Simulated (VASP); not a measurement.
Cd2Se5:

```
Cd Se
1.0
     2.05000    1.18357   12.40000
    -2.05000    1.18357   12.40000
     0.00000   -2.36714   12.40000
Cd Se
2 5
Direct
  0.42860 0.42860 0.42860
  0.57140 0.57140 0.57140
  0.71430 0.71430 0.71430
  0.14290 0.14290 0.14290
  0.85710 0.85710 0.85710
  0.28570 0.28570 0.28570
  0.00000 0.00000 0.00000
```

```yaml
Program: VASP 6.6.1
Task: relaxation of cell and atoms
Functional: PBE
Potentials_or_basis: VASP PAW PBE potentials, release 64 (Cd, Se)
Cutoff: 550 eV
k_mesh: 5 × 5 × 5
Occupations: gaussian, width 0.2 eV
Spin: no spin polarisation
```

At the start: pressure -4.5 GPa; volume 25.79 Å³/atom.

Question: Where does the relaxation end?

Answer: Over 12 steps the energy falls by 95.6 meV/atom and the volume is 25.42 Å³/atom (-1.4 %); space group R-3m (No. 166, to 0.1 Å) before and after.

Step by step:
| step | energy change (eV) | largest force (eV/Å) | pressure (GPa) | volume (Å³) |
| --- | --- | --- | --- | --- |
| 1 | 0.0000 | 0.8661 | -4.48 | 180.52 |
| 2 | -0.3366 | 0.8648 | 0.63 | 162.33 |
| 3 | -0.3367 | 0.8621 | 0.78 | 161.95 |
| 4 | -0.4190 | 0.6402 | 0.83 | 162.03 |
| 5 | -0.5414 | 0.2285 | 1.73 | 162.26 |
| 6 | -0.5740 | 0.2725 | -1.33 | 171.93 |
| 7 | -0.5820 | 0.2561 | -0.46 | 168.83 |
| 8 | -0.6038 | 0.2056 | -0.39 | 169.52 |
| 9 | -0.6412 | 0.1155 | -0.06 | 171.56 |
| 10 | -0.6450 | 0.0976 | 0.11 | 172.41 |
| 11 | -0.6570 | 0.0542 | 0.17 | 174.13 |
| 12 | -0.6691 | 0.0592 | 0.47 | 177.95 |

Final structure:
```cif
data_structure
_symmetry_space_group_name_H-M 'P 1'
_symmetry_Int_Tables_number 1
_cell_length_a 12.2477
_cell_length_b 12.2477
_cell_length_c 12.2477
_cell_angle_alpha 19.441
_cell_angle_beta 19.441
_cell_angle_gamma 19.441
_cell_volume 177.95
loop_
_atom_site_label
_atom_site_type_symbol
_atom_site_fract_x
_atom_site_fract_y
_atom_site_fract_z
_atom_site_occupancy
Cd1 Cd 0.43375 0.43375 0.43375 1
Cd2 Cd 0.56625 0.56625 0.56625 1
Se1 Se 0.70727 0.70727 0.70727 1
Se2 Se 0.12942 0.12942 0.12942 1
Se3 Se 0.87058 0.87058 0.87058 1
Se4 Se 0.29273 0.29273 0.29273 1
Se5 Se 0.00000 0.00000 0.00000 1
```

Caveat: the relaxation stopped at a loose force limit of 0.08 eV/Å, so its end isn't a converged minimum.

Cost: the PBE cell relaxation behind this (7 atoms in its input) needed 1.7 h of wall time on 8 MPI ranks of AMD EPYC 7R13 (Zen 3). Launch command: `mpirun -np 8 vasp_std > vasp.out`. The host was shared with other jobs.
